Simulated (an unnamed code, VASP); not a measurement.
**Two plane-wave programs on Lu**

INCAR

```
SYSTEM = Lu
ALGO = Normal
EDIFF = 1E-7
EDIFFG = -0.04
ENCUT = 600
GGA = PE
IBRION = 2
ISIF = 3
ISMEAR = 0
LASPH = .True.
LCHARG = .False.
LREAL = .False.
LWAVE = .False.
NELM = 80
NSW = 90
PREC = Accurate
SIGMA = 0.1
```

The input KPOINTS:

```
k-points
0
Gamma
  4 4 4
  0 0 0
```

The input POSCAR:

```
Lu
1.0
    4.4733255600      0.0000000000      0.0000000000
    0.0000000000      4.4733255600      0.0000000000
    0.0000000000      0.0000000000      4.4733255600
Lu
3
Direct
    0.5000000000      0.0000000000      0.0000000000
    0.0000000000      0.5000000000      0.0000000000
    0.0000000000      0.0000000000      0.5000000000
```

Input for the unnamed code:

```yaml
crystal:
  lattice:
    - [4.47332556, 0.0, 0.0]
    - [0.0, 4.47332556, 0.0]
    - [0.0, 0.0, 4.47332556]
  atoms:
    - { symbol: Lu, position: [0.5, 0.0, 0.0] }
    - { symbol: Lu, position: [0.0, 0.5, 0.0] }
    - { symbol: Lu, position: [0.0, 0.0, 0.5] }
basis:
  ecutwfc: 420
kpoints:
  mp_grid: { grid: [4, 4, 4] }
hamiltonian:
  xc: pbe
scf:
  occupations: { method: gaussian, width: 0.1 }
  lower_state_search: "off"
output:
  forces: true
  stress: true
  eigenvalues: true
relax:
  adjacent_minimum: "off"
  f_tol: 0.04
  max_steps: 70
  cell: { stress_tol: 0.4 }
```

Alike in both runs: task relaxation of cell and atoms; functional PBE; k mesh 4 × 4 × 4; occupations gaussian, width 0.1 eV; no spin polarisation.

|  | VASP | unnamed code |
| --- | --- | --- |
| version | VASP 6.6.1 | unnamed code |
| potentials or method | VASP PAW PBE potentials, release 64 (Lu), cutoff 600 eV | scalar-relativistic, plane waves, PAW |
| valence electrons in the cell | 75 | 75 |

The unnamed code gave:

```
gap on the k mesh at the Fermi level, each at its own relaxed structure (eV)  : none
relaxed volume (Å³/atom)                                                      : 34.97
relaxed length of the cell vector where the two differ most in proportion (Å) : 4.716
```

Problem. Which values does VASP return?

Solution. gap on the k mesh at the Fermi level, each at its own relaxed structure (eV): none; relaxed volume (Å³/atom): 35.38; relaxed length of the cell vector where the two differ most in proportion (Å): 4.735.

A gap of «none» marks a metal or a gap that the smearing closes.

Neither program's run includes spin-orbit coupling. Noted on VASP's run: the volume moved by over 15 %.

Time and hardware:

- unnamed code: 14 s of wall time on 1 thread of an Intel Xeon at 2.7 GHz, started by `dft run input.yaml --threads 1 --pin off --max-ram 2560MiB --backend cpu --events-out ev --progress --plain --runs-dir out`.

Each run was timed once on a shared host, so it is rough. The unnamed code's time covers its whole relaxation, of 4 steps. The unnamed code was a development build. These times show the scale of the cost.
